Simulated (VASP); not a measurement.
# Pd (Fm-3m) in VASP: further runs, part 3 of 3

VASP 6.6.1.

**5. Relaxation of cell and atoms, PBE**

This run uses another cell than the first one, of 15.39 Å³/atom, 1.005 times its volume.

The input, INCAR:

```
SYSTEM = Pd
ALGO = Normal
EDIFF = 1E-6
EDIFFG = -0.01
ENCUT = 600
GGA = PE
IBRION = 2
ISIF = 3
ISMEAR = 0
LASPH = .True.
LCHARG = .False.
LREAL = .False.
LWAVE = .False.
NELM = 100
NSW = 80
PREC = Accurate
SIGMA = 0.1
```

The input, KPOINTS:

```
k-points
0
Gamma
  18 18 18
  0 0 0
```

The input, POSCAR:

```
Pd
1.0
    0.0000000000      1.9740927426      1.9740927426
    1.9740927426      0.0000000000      1.9740927426
    1.9740927426      1.9740927426      0.0000000000
Pd
1
Direct
    0.0000000000      0.0000000000      0.0000000000
```

Started as:

```
> cat potpaw_PBE.64/Pd/POTCAR > POTCAR
> mpirun -np 1 vasp_std > vasp.out
```

It took 19 s on 1 thread of Intel Xeon 6975P-C (Granite Rapids), shared host; peak memory 0.16 GiB.

The run converged. Its results:

```yaml
Free_energy: -5.2262 eV
Relaxed_volume: 15.29 Å³/atom
Relaxed_cell: a = 2.786 Å, b = 2.786 Å, c = 2.786 Å, α = 60.00°, β = 60.00°, γ = 60.00°
Space_group_after_relaxing_to_0.05_Å: Fm-3m (No. 225)
Energy_gained_by_relaxing: 0.4 meV/atom
Ionic_steps: 3
Pressure_after_relaxing: 0.0 GPa
Band_gap_on_the_k_mesh: zero (band 5 reaches 9.46 eV, above the bottom of band 6 at 7.97 eV)
```

Step by step:
| step | energy change (eV) | largest force (eV/Å) | pressure (GPa) | volume (Å³) |
| --- | --- | --- | --- | --- |
| 1 | 0.0000 | 0.0000 | -1.09 | 15.39 |
| 2 | 0.0002 | 0.0000 | 1.44 | 15.15 |
| 3 | -0.0004 | 0.0000 | 0.00 | 15.29 |

Final structure:
```
Pd
1.0
     0.00000    1.96980    1.96980
     1.96980    0.00000    1.96980
     1.96980    1.96980    0.00000
Pd
1
Direct
  0.00000 0.00000 0.00000
```

Levels at points of the mesh, in eV from the Fermi level:
```
           k point  band 3  band 4  band 5  band 6  band 7  band 8
(0.00, 0.00, 0.00)   -2.68   -2.68   -1.16   -1.16   17.17   21.75
(0.50, 0.00, 0.00)   -2.72   -0.02   -0.02    1.10    7.05   16.52
(0.50, 0.50, 0.00)   -0.05    0.27    0.27    3.36   10.41   13.02
```

**6. Single point, PBE**

The input, INCAR:

```
SYSTEM = Pd
ALGO     = Fast           ! electronic algorithm
EDIFF    = 1E-7           ! SCF threshold, eV
ENCUT    = 520            ! plane-wave cutoff, eV
GGA      = PE             ! functional
ISIF     = 2              ! what is computed and relaxed
ISMEAR   = 0              ! smearing method
LASPH    = .TRUE.         ! aspherical terms in the spheres
LCHARG   = .FALSE.        ! write CHGCAR
LREAL    = .FALSE.        ! projectors in reciprocal space
LWAVE    = .FALSE.        ! write WAVECAR
NBANDS   = 22             ! bands
NELM     = 100            ! most SCF steps
PREC     = Accurate       ! precision mode
SIGMA    = 0.1            ! smearing width, eV
```

The input, KPOINTS:

```
k-points
0
G
  16 16 16
  0 0 0
```

The input, POSCAR:

```
Pd
1.0
    0.0000000000      1.9710868336     -1.9710868336
    3.9421736672      0.0000000000      0.0000000000
   -1.9710868336     -3.9421736672     -1.9710868336
Pd
3
Direct
    0.3333333333      0.3333333333      0.6666666667
    0.6666666667      0.6666666667      0.3333333333
    0.0000000000      0.0000000000      0.0000000000
```

Potentials or basis: VASP PAW PBE potentials, release 64 (Pd).

Started as:

```
> cat potpaw_PBE.64/Pd/POTCAR > POTCAR
> mpirun -np 1 vasp_std > vasp.out
```

OUTCAR:

```text
SYSTEM = Pd
   EDIFF = 1E-7
   ENCUT = 520
   GGA = PE
   ISIF = 2
   ISMEAR = 0
   LASPH = .TRUE.
   LREAL = .FALSE.
   NELM = 100
   PREC = Accurate

 ion  position               nearest neighbor table
   1  0.333  0.333  0.667-   2 2.79   2 2.79   3 2.79   3 2.79   2 2.79   3 2.79   3 2.79   3 2.79
                             2 2.79   2 2.79
   2  0.667  0.667  0.333-   1 2.79   1 2.79   3 2.79   3 2.79   1 2.79   3 2.79   3 2.79   3 2.79
                             1 2.79   1 2.79
   3  0.000  0.000  0.000-   1 2.79   2 2.79   2 2.79   1 2.79   1 2.79   2 2.79   2 2.79   2 2.79
                             1 2.79   1 2.79

  LATTYP: Found a body centered orthorhombic cell.
 ALAT       =     2.7875377327
 B/A-ratio  =     1.4142135624
 C/A-ratio  =     3.0000000000

  Lattice vectors:

 A1 = (   1.9710868336,   3.9421736672,   1.9710868336)
 A2 = (  -1.9710868336,   1.9710868336,   3.9421736672)
 A3 = (   1.9710868336,  -3.9421736672,  -1.9710868336)

Analysis of symmetry for initial positions (statically):
=====================================================================
 Subroutine PRICEL returns following result:

  LATTYP: Found a face centered cubic cell.
 ALAT       =     3.9421736666

  Lattice vectors:

 A1 = (  -0.0000000006,   1.9710868330,  -1.9710868336)
 A2 = (   1.9710868334,   1.9710868334,   0.0000000000)
 A3 = (   1.9710868332,  -0.0000000004,  -1.9710868336)

   3 primitive cells build up your supercell.

 Routine SETGRP: Setting up the symmetry group for a
 body centered orthorhombic supercell.

 Subroutine GETGRP returns: Found  8 space group operations
 (whereof  8 operations were pure point group operations)
 out of a pool of  8 trial point group operations.

The static configuration has the point symmetry D_2h.

Analysis of symmetry for dynamics (positions and initial velocities):
=====================================================================
 Subroutine PRICEL returns following result:

  LATTYP: Found a face centered cubic cell.
 ALAT       =     3.9421736666

  Lattice vectors:

 A1 = (  -0.0000000006,   1.9710868330,  -1.9710868336)
 A2 = (   1.9710868334,   1.9710868334,   0.0000000000)
 A3 = (   1.9710868332,  -0.0000000004,  -1.9710868336)

   3 primitive cells build up your supercell.

 Routine SETGRP: Setting up the symmetry group for a
 body centered orthorhombic supercell.

 Subroutine GETGRP returns: Found  8 space group operations
 (whereof  8 operations were pure point group operations)
 out of a pool of  8 trial point group operations.

The dynamic configuration has the point symmetry D_2h.

 Subroutine INISYM returns: Found  8 space group operations
 (whereof  8 operations are pure point group operations),
 and found     3 'primitive' translations

----------------------------------------------------------------------------------------

                                     Primitive cell

  volume of cell :      15.3161

  direct lattice vectors                    reciprocal lattice vectors
    -0.000000001  1.971086833 -1.971086834    -0.253667160  0.253667160 -0.253667160
[... 26 lines left out ...]
     0.000000000 -0.010569465 -0.010569465     0.000000000  0.000000000  0.062500000

  Length of vectors
     0.023634042  0.017527475  0.014947481

  Shift w.r.t. Gamma in fractional coordinates (k-lattice)
     0.000000000  0.000000000  0.000000000

 Subroutine IBZKPT returns following result:
 ===========================================

 Found    621 irreducible k-points:

 Following reciprocal coordinates:
            Coordinates               Weight
  0.000000  0.000000  0.000000      1.000000
  0.062500  0.000000  0.000000      4.000000
  0.125000  0.000000  0.000000      4.000000
  0.187500  0.000000  0.000000      4.000000
  0.250000  0.000000  0.000000      4.000000
  0.312500  0.000000  0.000000      4.000000
[... 16 lines left out ...]
 -0.187500  0.062500  0.000000      8.000000
 -0.125000  0.062500  0.000000      8.000000
 [... further k-points ...]
   k-points           NKPTS =    621   k-points in BZ     NKDIM =    621   number of bands    NBANDS=     22
   number of dos      NEDOS =    301   number of ions     NIONS =      3
   total plane-waves  NPLWV =  25920
   dimension x,y,z NGX =    24 NGY =   30 NGZ =   36
   dimension x,y,z NGXF=    48 NGYF=   60 NGZF=   72
   ions per type =               3
   NGX,Y,Z   is equivalent  to a cutoff of  14.31, 12.65, 12.40 a.u.
   NGXF,Y,Z  is equivalent  to a cutoff of  28.63, 25.30, 24.79 a.u.
 SYSTEM =  Pd
   PREC   = accura    normal or accurate (medium, high low for compatibility)
   ISTART =      0    job   : 0-new  1-cont  2-samecut
   ICHARG =      2    charge: 1-file 2-atom 10-const
   ISPIN  =      1    spin polarized calculation?
   LNONCOLLINEAR =      F non collinear calculations
   LSORBIT =      F    spin-orbit coupling
   LASPH  =      T    aspherical Exc in radial PAW
   ENCUT  =  520.0 eV  38.22 Ry    6.18 a.u.   5.18  7.33  8.98*2*pi/ulx,y,z
   NELM   =    100;   NELMIN=  2; NELMDL= -5     # of ELM steps
   EDIFF  = 0.1E-06   stopping-criterion for ELM
   LREAL  =      F    real-space projection
   EDIFFG = 0.1E-05   stopping-criterion for IOM
   NSW    =      0    number of steps for IOM
   IBRION =     -1    ionic relax: 0-MD 1-quasi-New 2-CG
   NFREE  =      0    steps in history (QN), initial steepest desc. (CG)
   ISIF   =      2    stress and relaxation
   ISYM   =      2    0-nonsym 1-usesym 2-fastsym
   POTIM  = 0.5000    time-step for ionic-motion
   TEBEG  =    0.0;   TEEND  =   0.0 temperature during run
   PSTRESS=    0.0 pullay stress
   NELECT =      30.0000    total number of electrons
   NUPDOWN=      -1.0000    fix difference up-down
   EMIN   =  10.00;   EMAX   =-10.00  energy-range for DOS
   EFERMI =   0.00;   METHOD = LEGACY
   ISMEAR =     0;   SIGMA  =   0.10  broadening in eV -4-tet -1-fermi 0-gaus
   EFERMI_NEDOS =   21; number of points for ismear=-14 and -15
   IALGO  =     68    algorithm
   IMIX   =      4    mixing-type and parameters
     AMIX     =   0.40;   BMIX     =  1.00
     AMIX_MAG =   1.60;   BMIX_MAG =  1.00
  volume/ion in A,a.u.               =      15.32       103.36
  Fermi-wavevector in a.u.,A,eV,Ry     =   1.420231  2.683848 27.443725  2.017057
  Thomas-Fermi vector in A             =   2.541168
   LORBIT       =      0    0 simple, 1 ext, 2 COOP (PROOUT), +10 PAW based schemes
   GGA     = PE    functional components
   LHFCALC =     F    Hartree Fock is set to
   AEXX    =    0.0000 exact exchange contribution
   IVDW    =     0    specifies the selected vdW correction
   LEPSILON=     F    determine dielectric tensor
   LRPA    =     F    only Hartree local field effects (RPA)
 non-spin polarized calculation
 RMM-DIIS sequential band-by-band and
 Gauss-broadening in eV      SIGMA  =   0.10
  energy-cutoff  :      520.00
  volume of cell :       45.95
 maximum number of plane-waves:      1258
 NGX is ok and might be reduce to    24
   NGX = 11   NGY = 15   NGZ = 17

 number of electron      30.0000008 magnetization

 Free energy of the ion-electron system (eV)
  ---------------------------------------------------
  ext. energy  EPLUGINS =         0.00000000
  ---------------------------------------------------
  free energy    TOTEN  =       -15.66850181 eV

  energy without entropy =      -15.62964095  energy(sigma->0) =      -15.64907138

 E-fermi :   9.1589     XC(G=0): -12.9508

 val. band max:        9.1572807888   @ k =   0.1875   0.1875   0.1875
 cond. band min:       9.1593502937   @ k =   0.3125   0.3750   0.1250
 fundamental gap:      0.0020695049
 Fermi energy:         9.1588569504

 k-point     1 :       0.0000    0.0000    0.0000
  band No.  band energies     occupation
      1       2.3085      2.00000
      2       5.0475      2.00000
      3       5.0475      2.00000
      4       5.7543      2.00000
      5       5.7543      2.00000
      6       6.4877      2.00000
[... 589 lines left out ...]
     21      20.4161      0.00000
     22      20.7412      0.00000

 [... further k-points ...]
[... 5 lines left out ...]
  --------------------------------------------------------------------------------------
  -------------------------------------------------------------------------------------
  Total       -0.0434991     -0.0669559     -0.0669559      0.0000000      0.0206874     -0.0000000
  in kB       -1.5167783     -2.3346985     -2.3346985      0.0000000      0.7213547     -0.0000000
  external PRESSURE =      -2.0620584 kB  Pullay stress =       0.0000000 kB

 VOLUME and BASIS-vectors are now :
 -----------------------------------------------------------------------------
  energy-cutoff  :      520.00
  volume of cell :       45.95
      direct lattice vectors                 reciprocal lattice vectors
     0.000000000  1.971086834 -1.971086834     0.000000000  0.169111440 -0.338222881
     3.942173667  0.000000000  0.000000000     0.253667160 -0.084555720 -0.084555720
    -1.971086834 -3.942173667 -1.971086834     0.000000000 -0.169111440 -0.169111440

 POSITION                                       TOTAL-FORCE (eV/Angst)
 -----------------------------------------------------------------------------------
     -0.00000     -1.97109     -1.97109         0.000000      0.000000      0.000000
      1.97109      0.00000     -1.97109         0.000000     -0.000000     -0.000000
      0.00000      0.00000      0.00000        -0.000000     -0.000000     -0.000000
 -----------------------------------------------------------------------------------
    total drift:                                0.000000     -0.000000     -0.000000

  FREE ENERGIE OF THE ION-ELECTRON SYSTEM (eV)
  ---------------------------------------------------
  free  energy   TOTEN  =       -15.6685018126 eV

  energy  without entropy=      -15.6296409520  energy(sigma->0) =      -15.64907138
```

It took 3.7 min on 1 thread of Intel Xeon 6975P-C (Granite Rapids), shared host; peak memory 0.55 GiB.

What came out:

- Free energy: -15.6685 eV
- Pressure: -0.2 GPa
- Band gap on the k mesh: zero (band 15 reaches 9.43 eV, above the bottom of band 16 at 8.56 eV)

**7. Overview**

```tsv
task	cell	k mesh	cutoff (eV)	gap on the mesh (eV)	pressure (GPa)
single point	a = 2.788 Å, angles 60.0°, 1 atom	18 × 18 × 18	520	none	-0.2
relaxation of cell and atoms	relaxed from a = 2.792 Å, angles 60.0°, 1 atom	18 × 18 × 18	600	none	0.0
single point	a = 2.788, b = 3.942, c = 4.828 Å, angles 114.1, 106.8, 90.0°, 3 atoms	16 × 16 × 16	520	none	-0.2
```

Alike in all rows: level PBE; potentials or basis VASP PAW PBE potentials, release 64 (Pd); no spin polarisation; smearing gaussian 0.1 eV.

Total energies depend on the potentials used, so only differences within one code and one set of settings carry meaning.
